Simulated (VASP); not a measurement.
Input of a VASP 6.6.1 run:

File INCAR:

```
SYSTEM = Pt
ALGO = Normal ; EDIFF = 1E-6
ENCUT = 500 ; GGA = PE
GGA_COMPAT = .FALSE. ; ISIF = 2
ISMEAR = 0 ; LASPH = .TRUE.
LCHARG = .FALSE. ; LREAL = .FALSE.
LWAVE = .FALSE. ; NBANDS = 22
NELM = 120 ; PREC = Accurate
SIGMA = 0.1
```

File KPOINTS:

```
k-points
0
G
  4 4 4
  0 0 0
```

Contents of POSCAR:

```
Pt
1.0
    0.0000000000      3.3329789300      3.3329789300
    3.3329789300      0.0000000000      3.3329789300
    3.3329789300      3.3329789300      0.0000000000
Pt
3
Direct
    0.2500000000      0.2500000000      0.2500000000
    0.7500000000      0.7500000000      0.7500000000
    0.0000000000      0.0000000000      0.0000000000
```

Potentials or basis: VASP PAW PBE potentials, release 64 (Pt).

Run with:

```console
$ cat potpaw_PBE.64/Pt/POTCAR > POTCAR
$ mpirun -np 1 vasp_std > vasp.out
```

**Question.** What does it give for the pressure?

**Answer.** -23.8 GPa.

**Question.** Estimate the band gap on the k mesh.

**Answer.** Zero (bands 15 and 16 overlap by 0.50 eV).

Caveat: the k points lie up to 0.41 Å⁻¹ apart, too coarse for converged energies and pressures of a metal; spin-orbit coupling is left out, which moves the levels of the heavy elements.

Run time: the PBE single point behind this (3 atoms in its input) took 29 s on one MPI rank of Intel Xeon 8481C. The host was shared with other jobs.
